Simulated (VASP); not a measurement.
# RaC4H2 in VASP: single point with PBE

Aim: the single point of RaC4H2 with PBE.

Everything below comes from runs of VASP 6.6.1. Logs are shortened: lines on timing, memory, paths and dates and some standing lists are left out, and cuts for length are marked.

**1. The cell of the first run**

The cell holds a molecule in a box, 7 atoms: a = 11.430 Å, b = 9.510 Å, c = 17.740 Å, α = 90.00°, β = 90.00°, γ = 90.00°.

**2. Single point, PBE**

Input file INCAR:

```
SYSTEM = RaH2C4
PREC = Accurate
ENCUT = 520
EDIFF = 1E-6
ISMEAR = 0
SIGMA = 0.01
LREAL = .False.
LASPH = .True.
NELM = 100
ALGO = Fast
ISIF = 2
LWAVE = .False.
LCHARG = .True.
GGA = PE
LELF = .True.
LVHAR = .True.
NBANDS = 23
```

Input file KPOINTS:

```
regular mesh
0
Gamma
  1 1 1
  0 0 0
```

Input file POSCAR:

```
RaH2C4
1.0
   11.4300000000      0.0000000000      0.0000000000
    0.0000000000      9.5100000000      0.0000000000
    0.0000000000      0.0000000000     17.7400000000
Ra C H
1 4 2
Direct
    0.3937007900      0.5268454300      0.5001172500
    0.5161601000      0.4959695100      0.6299785800
    0.5638696400      0.4839411100      0.6925806100
    0.5161601000      0.4959695100      0.3702559200
    0.5638696400      0.4839411100      0.3076533300
    0.6065258100      0.4731861200      0.7465699000
    0.6065258100      0.4731861200      0.2536640400
```

Potentials or basis: VASP PAW PBE potentials, release 64 (Ra_sv, C, H).

Command:

```
$ cat potpaw_PBE.64/Ra_sv/POTCAR potpaw_PBE.64/C/POTCAR potpaw_PBE.64/H/POTCAR > POTCAR
$ mpirun -np 1 vasp_gam > vasp.out
```

OUTCAR:

```text
SYSTEM = RaH2C4
   PREC = Accurate
   ENCUT = 520
   EDIFF = 1E-6
   ISMEAR = 0
   LREAL = .False.
   LASPH = .True.
   NELM = 100
   ISIF = 2
   GGA = PE

 ion  position               nearest neighbor table
   1  0.394  0.527  0.500-   2 2.71   4 2.71
   2  0.516  0.496  0.630-   3 1.24   1 2.71
   3  0.564  0.484  0.693-   6 1.08   2 1.24
   4  0.516  0.496  0.370-   5 1.24   1 2.71
   5  0.564  0.484  0.308-   7 1.08   4 1.24
   6  0.607  0.473  0.747-   3 1.08
   7  0.607  0.473  0.254-   5 1.08

  LATTYP: Found a simple orthorhombic cell.
 ALAT       =     9.5100000000
 B/A-ratio  =     1.2018927445
 C/A-ratio  =     1.8654048370

  Lattice vectors:

 A1 = (   0.0000000000,  -9.5100000000,   0.0000000000)
 A2 = (  11.4300000000,   0.0000000000,   0.0000000000)
 A3 = (   0.0000000000,   0.0000000000,  17.7400000000)

Analysis of symmetry for initial positions (statically):
=====================================================================
 Subroutine PRICEL returns:
 Original cell was already a primitive cell.

 Routine SETGRP: Setting up the symmetry group for a
 simple orthorhombic supercell.

 Subroutine GETGRP returns: Found  2 space group operations
 (whereof  1 operations were pure point group operations)
 out of a pool of  8 trial point group operations.

The static configuration has the point symmetry C_1 .
 The point group associated with its full space group is C_1h.

Analysis of symmetry for dynamics (positions and initial velocities):
=====================================================================
 Subroutine PRICEL returns:
 Original cell was already a primitive cell.

 Routine SETGRP: Setting up the symmetry group for a
 simple orthorhombic supercell.

 Subroutine GETGRP returns: Found  2 space group operations
 (whereof  1 operations were pure point group operations)
 out of a pool of  8 trial point group operations.

The dynamic configuration has the point symmetry C_1 .
 The point group associated with its full space group is C_1h.

 Subroutine INISYM returns: Found  2 space group operations
 (whereof  1 operations are pure point group operations),
 and found     1 'primitive' translations

----------------------------------------------------------------------------------------

                                     Primitive cell

  volume of cell :    1928.3256

  direct lattice vectors                    reciprocal lattice vectors
    11.430000000  0.000000000  0.000000000     0.087489064  0.000000000  0.000000000
     0.000000000  9.510000000  0.000000000     0.000000000  0.105152471  0.000000000
     0.000000000  0.000000000 17.740000000     0.000000000  0.000000000  0.056369786

  length of vectors
    11.430000000  9.510000000 17.740000000     0.087489064  0.105152471  0.056369786

  position of ions in fractional coordinates (direct lattice)
     0.393700790  0.526845430  0.500117250
     0.516160100  0.495969510  0.629978580
     0.563869640  0.483941110  0.692580610
     0.516160100  0.495969510  0.370255920
     0.563869640  0.483941110  0.307653330
     0.606525810  0.473186120  0.746569900
     0.606525810  0.473186120  0.253664040

  ion indices of the primitive-cell ions
   primitive index   ion index
                 1           1
                 2           2
                 3           3
                 4           4
                 5           5
                 6           6
                 7           7

----------------------------------------------------------------------------------------

 KPOINTS: regular mesh

Automatic generation of k-mesh.
 Grid dimensions read from file:
 generate k-points for:    1    1    1

 Generating k-lattice:

  Cartesian coordinates                     Fractional coordinates (reciprocal lattice)
     0.087489064  0.000000000  0.000000000     1.000000000  0.000000000  0.000000000
     0.000000000  0.105152471  0.000000000     0.000000000  1.000000000  0.000000000
     0.000000000  0.000000000  0.056369786     0.000000000  0.000000000  1.000000000

  Length of vectors
     0.087489064  0.105152471  0.056369786

  Shift w.r.t. Gamma in fractional coordinates (k-lattice)
     0.000000000  0.000000000  0.000000000

 Subroutine IBZKPT returns following result:
 ===========================================

 Found      1 irreducible k-points:

 Following reciprocal coordinates:
            Coordinates               Weight
  0.000000  0.000000  0.000000      1.000000
   k-points           NKPTS =      1   k-points in BZ     NKDIM =      1   number of bands    NBANDS=     23
   number of dos      NEDOS =    301   number of ions     NIONS =      7
   total plane-waves  NPLWV = 907200
   dimension x,y,z NGX =    90 NGY =   72 NGZ =  140
   dimension x,y,z NGXF=   180 NGYF=  144 NGZF=  280
   ions per type =               1   4   2
   NGX,Y,Z   is equivalent  to a cutoff of  13.09, 12.59, 13.12 a.u.
   NGXF,Y,Z  is equivalent  to a cutoff of  26.18, 25.17, 26.24 a.u.
 SYSTEM =  RaH2C4
   PREC   = accura    normal or accurate (medium, high low for compatibility)
   ISTART =      0    job   : 0-new  1-cont  2-samecut
   ICHARG =      2    charge: 1-file 2-atom 10-const
   ISPIN  =      1    spin polarized calculation?
   LNONCOLLINEAR =      F non collinear calculations
   LSORBIT =      F    spin-orbit coupling
   LASPH  =      T    aspherical Exc in radial PAW
   ENCUT  =  520.0 eV  38.22 Ry    6.18 a.u.  21.25 17.68 32.98*2*pi/ulx,y,z
   NELM   =    100;   NELMIN=  2; NELMDL= -5     # of ELM steps
   EDIFF  = 0.1E-05   stopping-criterion for ELM
   LREAL  =      F    real-space projection
   EDIFFG = 0.1E-04   stopping-criterion for IOM
   NSW    =      0    number of steps for IOM
   IBRION =     -1    ionic relax: 0-MD 1-quasi-New 2-CG
   NFREE  =      0    steps in history (QN), initial steepest desc. (CG)
   ISIF   =      2    stress and relaxation
   ISYM   =      2    0-nonsym 1-usesym 2-fastsym
   POTIM  = 0.5000    time-step for ionic-motion
   TEBEG  =    0.0;   TEEND  =   0.0 temperature during run
   PSTRESS=    0.0 pullay stress
   NELECT =      28.0000    total number of electrons
   NUPDOWN=      -1.0000    fix difference up-down
   EMIN   =  10.00;   EMAX   =-10.00  energy-range for DOS
   EFERMI =   0.00;   METHOD = LEGACY
   ISMEAR =     0;   SIGMA  =   0.01  broadening in eV -4-tet -1-fermi 0-gaus
   EFERMI_NEDOS =   21; number of points for ismear=-14 and -15
   IALGO  =     68    algorithm
   IMIX   =      4    mixing-type and parameters
     AMIX     =   0.40;   BMIX     =  1.00
     AMIX_MAG =   1.60;   BMIX_MAG =  1.00
  volume/ion in A,a.u.               =     275.48      1859.00
  Fermi-wavevector in a.u.,A,eV,Ry     =   0.399393  0.754744  2.170333  0.159515
  Thomas-Fermi vector in A             =   1.347579
   LORBIT       =      0    0 simple, 1 ext, 2 COOP (PROOUT), +10 PAW based schemes
   GGA     = PE    functional components
   LHFCALC =     F    Hartree Fock is set to
   AEXX    =    0.0000 exact exchange contribution
   IVDW    =     0    specifies the selected vdW correction
   LEPSILON=     F    determine dielectric tensor
   LRPA    =     F    only Hartree local field effects (RPA)
 non-spin polarized calculation
 RMM-DIIS sequential band-by-band and
 Gauss-broadening in eV      SIGMA  =   0.01
  energy-cutoff  :      520.00
  volume of cell :     1928.33
 maximum number of plane-waves:     25949
 NGX is ok and might be reduce to    90
   NGX = 43   NGY = 35   NGZ = 65

 number of electron      28.0000002 magnetization

 Free energy of the ion-electron system (eV)
  ---------------------------------------------------
  ext. energy  EPLUGINS =         0.00000000
  ---------------------------------------------------
  free energy    TOTEN  =       -39.95943858 eV

  energy without entropy =      -39.95943858  energy(sigma->0) =      -39.95943858

 E-fermi :  -5.1038     XC(G=0):  -1.0831

 val. band max:       -5.1994639928   @ k =   0.0000   0.0000   0.0000
 cond. band min:      -2.0818297552   @ k =   0.0000   0.0000   0.0000
 fundamental gap:      3.1176342376
 Fermi energy:        -5.1037876778

 k-point     1 :       0.0000    0.0000    0.0000
  band No.  band energies     occupation
      1     -34.1575      2.00000
      2     -16.5137      2.00000
      3     -16.4461      2.00000
      4     -16.1078      2.00000
      5     -15.8777      2.00000
      6     -15.6350      2.00000
[... 15 lines left out ...]
     22       0.1646      0.00000
     23       0.6547      0.00000

------------------------ aborting loop because EDIFF is reached ----------------------------------------

  FORCE on cell =-STRESS in cart. coord.  units (eV):
  Direction    XX          YY          ZZ          XY          YZ          ZX
  --------------------------------------------------------------------------------------
  -------------------------------------------------------------------------------------
  Total       -1.0166357      0.0469668     -3.0488382      0.1342192      0.0000000      0.0000000
  in kB       -0.8446865      0.0390231     -2.5331715      0.1115180      0.0000000      0.0000000
  external PRESSURE =      -1.1129450 kB  Pullay stress =       0.0000000 kB

 VOLUME and BASIS-vectors are now :
 -----------------------------------------------------------------------------
  energy-cutoff  :      520.00
  volume of cell :     1928.33
      direct lattice vectors                 reciprocal lattice vectors
    11.430000000  0.000000000  0.000000000     0.087489064  0.000000000  0.000000000
     0.000000000  9.510000000  0.000000000     0.000000000  0.105152471  0.000000000
     0.000000000  0.000000000 17.740000000     0.000000000  0.000000000  0.056369786

 POSITION                                       TOTAL-FORCE (eV/Angst)
 -----------------------------------------------------------------------------------
      4.50000      5.01030      8.87208         0.236406     -0.032453      0.000000
      5.89971      4.71667     11.17582         0.203157     -0.049718      0.389258
      6.44503      4.60228     12.28638        -0.218229      0.043712     -0.482554
      5.89971      4.71667      6.56834         0.203157     -0.049718     -0.389258
      6.44503      4.60228      5.45777        -0.218229      0.043712      0.482554
      6.93259      4.50000     13.24415        -0.103132      0.022232     -0.170584
      6.93259      4.50000      4.50000        -0.103132      0.022232      0.170584
 -----------------------------------------------------------------------------------
    total drift:                               -0.000296      0.000214      0.002810

  FREE ENERGIE OF THE ION-ELECTRON SYSTEM (eV)
  ---------------------------------------------------
  free  energy   TOTEN  =       -39.9594385809 eV

  energy  without entropy=      -39.9594385809  energy(sigma->0) =      -39.95943858
```

Run time: 3.9 min. Hardware: 1 thread of Intel Xeon Platinum 8488C (Sapphire Rapids), shared host; peak memory 1.5 GiB.

Results:

```yaml
Free_energy: -39.9594 eV
Largest_force: 0.531 eV/Å
Gap_between_the_frontier_levels: 3.12 eV
```

Forces in eV/Å, atoms in the order of the input:
```
Ra   0.236 -0.032  0.000
C    0.203 -0.050  0.389
C   -0.218  0.044 -0.483
C    0.203 -0.050 -0.389
C   -0.218  0.044  0.483
H   -0.103  0.022 -0.171
H   -0.103  0.022  0.171
```

Caveat: spin-orbit coupling is left out, which moves the levels of the heavy elements.
